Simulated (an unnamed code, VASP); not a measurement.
**Two plane-wave programs on BaO**

```
Ba O
1.0
     0.00000    2.74505    2.74505
     2.74505    0.00000    2.74505
     2.74505    2.74505    0.00000
Ba O
1 1
Cartesian
  0.0000 0.0000 0.0000
  2.7451 2.7451 2.7451
```

Alike in both runs: task single point; functional PBEsol; k mesh 8 × 8 × 8; occupations gaussian, width 0.02 eV; no spin polarisation.

|  | VASP | unnamed code |
| --- | --- | --- |
| version | VASP 6.6.1 | unnamed code |
| potentials or method | VASP PAW PBE potentials, release 64 (Ba_sv, O_h) | scalar-relativistic, plane waves, PAW |
| plane-wave cutoff (eV) | 1340 | 600 |
| valence electrons in the cell | 16 | 16 |

```csv
,VASP,unnamed code,unnamed code less VASP
gap on the k mesh at the Fermi level (eV),1.77,1.84,+0.070
least direct gap on the mesh (eV),1.77,1.84,+0.070
pressure (GPa),1.9,0.0,-1.88
```

VASP's potentials were made for PBE, not for PBEsol, and the unnamed code warns of the same on its side.

Neither program's run includes spin-orbit coupling.

How long it took:

|  | VASP | unnamed code |
| --- | --- | --- |
| wall time | not given | 0.97 s |
| run on | 1 core | 2 threads |
| processor | Intel Xeon Platinum 8259CL (Skylake/Cascade Lake) | Intel Xeon Platinum 8488C (Sapphire Rapids) |
| launch command | `mpirun -np 1 vasp_std > vasp.out` | `dft run input.yaml --threads 2 --pin off --max-ram 5120MiB --backend cpu --events-out ev --progress --plain --runs-dir out` |

Each time is that of a single run on a host shared with other jobs, which can slow it. A run may also have computed things that aren't shown. The unnamed code was a development build.
